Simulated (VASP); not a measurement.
# HgTe (F-43m) in VASP: a series of runs

The runs below take HgTe through single point, with PBE-based screened hybrid with 25 % exact exchange, HSE06.

Everything below comes from runs of VASP 6.6.1. Logs are shortened: lines on timing, memory, paths and dates and some standing lists are left out, and cuts for length are marked.

### 1 The cell of the first run

It takes space group F-43m (No. 216, cubic). Conventional cell: a = 6.386 Å, b = 6.386 Å, c = 6.386 Å, α = 90.00°, β = 90.00°, γ = 90.00°. Within 3.6 Å of Hg (site symmetry -43m) lie 4 Te at 2.77 Å. Within 3.6 Å of Te (site symmetry -43m) lie 4 Hg at 2.77 Å.

### 2 Single point, PBE-based screened hybrid with 25 % exact exchange

POSCAR reads:

```
HgTe
1.0
    0.0000000000      3.1929255244      3.1929255244
    3.1929255244      0.0000000000      3.1929255244
    3.1929255244      3.1929255244      0.0000000000
Hg Te
1 1
Direct
    0.0000000000      0.0000000000      0.0000000000
    0.7500000000      0.7500000000      0.7500000000
```

INCAR.step1 reads:

```
PREC     = Accurate       # precision mode
ENCUT    = 520            # plane-wave cutoff, eV
EDIFF    = 1E-5           # SCF threshold, eV
ISMEAR   = -1             # smearing method
SIGMA    = 0.05           # smearing width, eV
LREAL    = F              # projectors in reciprocal space
LASPH    = T              # aspherical terms in the spheres
NELM     = 60             # most SCF steps
ALGO     = Normal         # electronic algorithm
ISIF     = 2              # what is computed and relaxed
LWAVE    = T              # write WAVECAR
GGA      = PE             # functional
NBANDS   = 16             # bands
```

INCAR.step2 reads:

```
PREC     = Accurate       # precision mode
ENCUT    = 520            # plane-wave cutoff, eV
EDIFF    = 1E-7           # SCF threshold, eV
ISMEAR   = -1             # smearing method
SIGMA    = 0.05           # smearing width, eV
LREAL    = F              # projectors in reciprocal space
LASPH    = T              # aspherical terms in the spheres
NELM     = 60             # most SCF steps
ALGO     = Normal         # electronic algorithm
ISIF     = 2              # what is computed and relaxed
LWAVE    = F              # write WAVECAR
LCHARG   = T              # write CHGCAR
GGA      = PE             # functional
LHFCALC  = T              # exact exchange
AEXX     = 0.25           # exact-exchange fraction
HFSCREEN = 0.3            # screening, 1/A
PRECFOCK = Normal       
LELF     = T              # ELF
LVHAR    = T            
ISTART   = 1            
NBANDS   = 16             # bands
```

KPOINTS reads:

```
Automatic mesh
0
Gamma
  4 4 4
```

Potentials or basis: VASP PAW PBE potentials, release 64 (Hg, Te).

The run is started by

```console
$ cat potpaw_PBE.64/Hg/POTCAR potpaw_PBE.64/Te/POTCAR > POTCAR
$ cp INCAR.step1 INCAR
$ mpirun -np 1 vasp_std > vasp.out
$ cp INCAR.step2 INCAR
$ mpirun -np 1 vasp_std > vasp.out
```

OUTCAR:

```text
PREC = Accurate
   ENCUT = 520
   EDIFF = 1E-7
   ISMEAR = -1
   LREAL = F
   LASPH = T
   NELM = 60
   ISIF = 2
   GGA = PE
   LHFCALC = T
   AEXX = 0.25
   HFSCREEN = 0.3
   PRECFOCK = Normal
   ISTART = 1

 ion  position               nearest neighbor table
   1  0.000  0.000  0.000-   2 2.77   2 2.77   2 2.77   2 2.77
   2  0.750  0.750  0.750-   1 2.77   1 2.77   1 2.77   1 2.77

  LATTYP: Found a face centered cubic cell.
 ALAT       =     6.3858510488

  Lattice vectors:

 A1 = (   0.0000000000,   3.1929255244,   3.1929255244)
 A2 = (   3.1929255244,   0.0000000000,   3.1929255244)
 A3 = (   3.1929255244,   3.1929255244,   0.0000000000)

Analysis of symmetry for initial positions (statically):
=====================================================================
 Subroutine PRICEL returns:
 Original cell was already a primitive cell.

 Routine SETGRP: Setting up the symmetry group for a
 face centered cubic supercell.

 Subroutine GETGRP returns: Found 24 space group operations
 (whereof 24 operations were pure point group operations)
 out of a pool of 48 trial point group operations.

The static configuration has the point symmetry T_d .

Analysis of symmetry for dynamics (positions and initial velocities):
=====================================================================
 Subroutine PRICEL returns:
 Original cell was already a primitive cell.

 Routine SETGRP: Setting up the symmetry group for a
 face centered cubic supercell.

 Subroutine GETGRP returns: Found 24 space group operations
 (whereof 24 operations were pure point group operations)
 out of a pool of 48 trial point group operations.

The dynamic configuration has the point symmetry T_d .

 Subroutine INISYM returns: Found 24 space group operations
 (whereof 24 operations are pure point group operations),
 and found     1 'primitive' translations

----------------------------------------------------------------------------------------

                                     Primitive cell

  volume of cell :      65.1023

  direct lattice vectors                    reciprocal lattice vectors
     0.000000000  3.192925524  3.192925524    -0.156596199  0.156596199  0.156596199
     3.192925524  0.000000000  3.192925524     0.156596199 -0.156596199  0.156596199
     3.192925524  3.192925524  0.000000000     0.156596199  0.156596199 -0.156596199

  length of vectors
     4.515478580  4.515478580  4.515478580     0.271232573  0.271232573  0.271232573

  position of ions in fractional coordinates (direct lattice)
     0.000000000  0.000000000  0.000000000
     0.750000000  0.750000000  0.750000000

  ion indices of the primitive-cell ions
   primitive index   ion index
                 1           1
                 2           2

----------------------------------------------------------------------------------------

 KPOINTS: Automatic mesh

Automatic generation of k-mesh.
 Grid dimensions read from file:
 generate k-points for:    4    4    4

 Generating k-lattice:

  Cartesian coordinates                     Fractional coordinates (reciprocal lattice)
    -0.039149050  0.039149050  0.039149050     0.250000000  0.000000000  0.000000000
     0.039149050 -0.039149050  0.039149050     0.000000000  0.250000000  0.000000000
     0.039149050  0.039149050 -0.039149050     0.000000000  0.000000000  0.250000000

  Length of vectors
     0.067808143  0.067808143  0.067808143

  Shift w.r.t. Gamma in fractional coordinates (k-lattice)
     0.000000000  0.000000000  0.000000000

 Subroutine IBZKPT returns following result:
 ===========================================

 Found      8 irreducible k-points:

 Following reciprocal coordinates:
            Coordinates               Weight
  0.000000  0.000000  0.000000      1.000000
  0.250000  0.000000  0.000000      8.000000
  0.500000  0.000000  0.000000      4.000000
  0.250000  0.250000  0.000000      6.000000
  0.500000  0.250000  0.000000     24.000000
 -0.250000  0.250000  0.000000     12.000000
  0.500000  0.500000  0.000000      3.000000
 -0.250000  0.500000  0.250000      6.000000
   k-points           NKPTS =      8   k-points in BZ     NKDIM =     64   number of bands    NBANDS=     16
   number of dos      NEDOS =    301   number of ions     NIONS =      2
   total plane-waves  NPLWV =  46656
   dimension x,y,z NGX =    36 NGY =   36 NGZ =   36
   dimension x,y,z NGXF=    72 NGYF=   72 NGZF=   72
   ions per type =               1   1
   NGX,Y,Z   is equivalent  to a cutoff of  13.25, 13.25, 13.25 a.u.
   NGXF,Y,Z  is equivalent  to a cutoff of  26.51, 26.51, 26.51 a.u.
 SYSTEM =  unknown system
   PREC   = accura    normal or accurate (medium, high low for compatibility)
   ISTART =      1    job   : 0-new  1-cont  2-samecut
   ICHARG =      0    charge: 1-file 2-atom 10-const
   ISPIN  =      1    spin polarized calculation?
   LNONCOLLINEAR =      F non collinear calculations
   LSORBIT =      F    spin-orbit coupling
   LASPH  =      T    aspherical Exc in radial PAW
   ENCUT  =  520.0 eV  38.22 Ry    6.18 a.u.   8.40  8.40  8.40*2*pi/ulx,y,z
   NELM   =     60;   NELMIN=  2; NELMDL=  0     # of ELM steps
   EDIFF  = 0.1E-06   stopping-criterion for ELM
   LREAL  =      F    real-space projection
   EDIFFG = 0.1E-05   stopping-criterion for IOM
   NSW    =      0    number of steps for IOM
   IBRION =     -1    ionic relax: 0-MD 1-quasi-New 2-CG
   NFREE  =      0    steps in history (QN), initial steepest desc. (CG)
   ISIF   =      2    stress and relaxation
   ISYM   =      3    0-nonsym 1-usesym 2-fastsym
   POTIM  = 0.5000    time-step for ionic-motion
   TEBEG  =    0.0;   TEEND  =   0.0 temperature during run
   PSTRESS=    0.0 pullay stress
   NELECT =      18.0000    total number of electrons
   NUPDOWN=      -1.0000    fix difference up-down
   EMIN   =  10.00;   EMAX   =-10.00  energy-range for DOS
   EFERMI =   0.00;   METHOD = LEGACY
   ISMEAR =    -1;   SIGMA  =   0.05  broadening in eV -4-tet -1-fermi 0-gaus
   EFERMI_NEDOS =   21; number of points for ismear=-14 and -15
   IALGO  =     38    algorithm
   IMIX   =      1    mixing-type and parameters
     AMIX     =   0.40;   BMIX     =  1.00
     AMIX_MAG =   1.60;   BMIX_MAG =  1.00
  volume/ion in A,a.u.               =      32.55       219.67
  Fermi-wavevector in a.u.,A,eV,Ry     =   1.066515  2.015421 15.475998  1.137454
  Thomas-Fermi vector in A             =   2.202102
   LORBIT       =      0    0 simple, 1 ext, 2 COOP (PROOUT), +10 PAW based schemes
   GGA     = PE    functional components
   LHFCALC =     T    Hartree Fock is set to
   PRECFOCK=normal    Normal, Fast or Accurate (Low or Medium for compatibility)
   ENCUT4O =  -1.0   cutoff for four orbital integrals eV
   NKREDX  =     1    reduce k-point grid by
   NKREDY  =     1    reduce k-point grid by
   NKREDZ  =     1    reduce k-point grid by
   AEXX    =    0.2500 exact exchange contribution
   HFSCREEN=    0.3000 screening length (either q_TF or 0.3 A-1)
   HFSCREENC=   0.3000 screening length for correlation (either q_TF or 0.3 A-1)
   ENCUTFOCK=  -1.0 apply spherical cutoff to Coloumb kernel
   IVDW    =     0    specifies the selected vdW correction
   LEPSILON=     F    determine dielectric tensor
   LRPA    =     F    only Hartree local field effects (RPA)
 non-spin polarized calculation
  energy-cutoff  :      520.00
  volume of cell :       65.10
 maximum number of plane-waves:      1807
 NGX is ok and might be reduce to    36

 number of electron      17.9999998 magnetization

 Free energy of the ion-electron system (eV)
  ---------------------------------------------------
  ext. energy  EPLUGINS =         0.00000000
  ---------------------------------------------------
  free energy    TOTEN  =        -4.40113687 eV

  energy without entropy =       -4.39794304  energy(sigma->0) =       -4.39953996

 E-fermi :   3.1711     XC(G=0):  -7.5552

 val. band max:        3.1335735561   @ k =   0.0000   0.0000   0.0000
 cond. band min:       4.3555530039   @ k =   0.5000   0.0000   0.0000
 fundamental gap:      1.2219794478
 Fermi energy:         3.1711116914

 k-point     1 :       0.0000    0.0000    0.0000
  band No.  band energies     occupation
      1     -10.0637      2.00000
      2      -5.4468      2.00000
      3      -5.4468      2.00000
      4      -5.4468      2.00000
      5      -4.8673      2.00000
      6      -4.8673      2.00000
[... 8 lines left out ...]
     15      13.4813      0.00000
     16      13.4813      0.00000

 k-point     2 :       0.2500    0.0000    0.0000
  band No.  band energies     occupation
      1      -9.7447      2.00000
      2      -5.3699      2.00000
      3      -5.3699      2.00000
      4      -5.2393      2.00000
      5      -4.8685      2.00000
      6      -4.8685      2.00000
[... 8 lines left out ...]
     15      12.3238      0.00000
     16      12.3238      0.00000

 k-point     3 :       0.5000    0.0000    0.0000
  band No.  band energies     occupation
      1      -9.3987      2.00000
      2      -5.3099      2.00000
      3      -5.3099      2.00000
      4      -4.8450      2.00000
      5      -4.8450      2.00000
      6      -4.4681      2.00000
[... 8 lines left out ...]
     15      14.0509      0.00000
     16      14.0509      0.00000

 k-point     4 :       0.2500    0.2500    0.0000
  band No.  band energies     occupation
      1      -9.6359      2.00000
      2      -5.3281      2.00000
      3      -5.2775      2.00000
      4      -5.2775      2.00000
      5      -4.8891      2.00000
      6      -4.8337      2.00000
[... 8 lines left out ...]
     15      13.7889      0.00000
     16      14.1631      0.00000

 k-point     5 :       0.5000    0.2500    0.0000
  band No.  band energies     occupation
      1      -9.2878      2.00000
      2      -5.2572      2.00000
      3      -5.1904      2.00000
      4      -4.9917      2.00000
      5      -4.8315      2.00000
      6      -4.4677      2.00000
[... 8 lines left out ...]
     15      14.3121      0.00000
     16      14.6085      0.00000

 k-point     6 :      -0.2500    0.2500    0.0000
  band No.  band energies     occupation
      1      -9.4048      2.00000
      2      -5.2732      2.00000
      3      -5.2725      2.00000
      4      -4.9324      2.00000
      5      -4.8870      2.00000
      6      -4.7121      2.00000
[... 8 lines left out ...]
     15      13.4124      0.00000
     16      14.5620      0.00000

 k-point     7 :       0.5000    0.5000    0.0000
  band No.  band energies     occupation
      1      -9.1691      2.00000
      2      -5.2128      2.00000
      3      -5.0722      2.00000
      4      -5.0722      2.00000
      5      -4.7998      2.00000
      6      -4.2841      2.00000
[... 8 lines left out ...]
     15      14.2431      0.00000
     16      15.4950      0.00000

 k-point     8 :      -0.2500    0.5000    0.2500
  band No.  band energies     occupation
      1      -9.1714      2.00000
      2      -5.1922      2.00000
      3      -5.1537      2.00000
      4      -4.9259      2.00000
      5      -4.8980      2.00000
      6      -4.0985      2.00000
[... 8 lines left out ...]
     15      15.1728      0.00000
     16      15.1986      0.00000

------------------------ aborting loop because EDIFF is reached ----------------------------------------

  FORCE on cell =-STRESS in cart. coord.  units (eV):
  Direction    XX          YY          ZZ          XY          YZ          ZX
  --------------------------------------------------------------------------------------
  -------------------------------------------------------------------------------------
  Total        1.9522788      1.9522788      1.9522788     -0.0000000      0.0000000     -0.0000000
  in kB       48.0458699     48.0458699     48.0458699     -0.0000000      0.0000000     -0.0000000
  external PRESSURE =      48.0458699 kB  Pullay stress =       0.0000000 kB

 VOLUME and BASIS-vectors are now :
 -----------------------------------------------------------------------------
  energy-cutoff  :      520.00
  volume of cell :       65.10
      direct lattice vectors                 reciprocal lattice vectors
     0.000000000  3.192925524  3.192925524    -0.156596199  0.156596199  0.156596199
     3.192925524  0.000000000  3.192925524     0.156596199 -0.156596199  0.156596199
     3.192925524  3.192925524  0.000000000     0.156596199  0.156596199 -0.156596199

 POSITION                                       TOTAL-FORCE (eV/Angst)
 -----------------------------------------------------------------------------------
      0.00000      0.00000      0.00000         0.000000      0.000000      0.000000
      4.78939      4.78939      4.78939        -0.000000     -0.000000     -0.000000
 -----------------------------------------------------------------------------------
    total drift:                               -0.000001      0.000003      0.000001

  FREE ENERGIE OF THE ION-ELECTRON SYSTEM (eV)
  ---------------------------------------------------
  free  energy   TOTEN  =        -4.4011368747 eV

  energy  without entropy=       -4.3979430418  energy(sigma->0) =       -4.39953996
```

Run time: 16 min. Hardware: 1 thread of Intel Xeon Platinum 8488C (Sapphire Rapids), shared host; peak memory 0.31 GiB.

What came out:

| Quantity | Value |
| --- | --- |
| Free energy | -4.4011 eV |
| Pressure | 4.8 GPa |
| Band gap on the k mesh | zero (filled and empty bands touch) |

Levels at points of the mesh, in eV from the Fermi level:
| k point | band 7 | band 8 | band 9 | band 10 | band 11 | band 12 |
| --- | --- | --- | --- | --- | --- | --- |
| (0.00, 0.00, 0.00) | -0.16 | -0.04 | -0.04 | -0.04 | 4.71 | 4.71 |
| (0.50, 0.00, 0.00) | -6.12 | -1.17 | -1.17 | 1.18 | 5.56 | 5.56 |
| (0.50, 0.50, 0.00) | -6.04 | -2.63 | -2.63 | 2.37 | 2.78 | 9.18 |

Caveat: the k points lie up to 0.43 Å⁻¹ apart; the PAW data sets were made with another functional, which shifts forces and pressure a little; spin-orbit coupling is left out, which moves the levels of the heavy elements.

(Part 1 of 2 ends here.)

The gap in the log of VASP goes by the Fermi energy; the results here count the filled bands.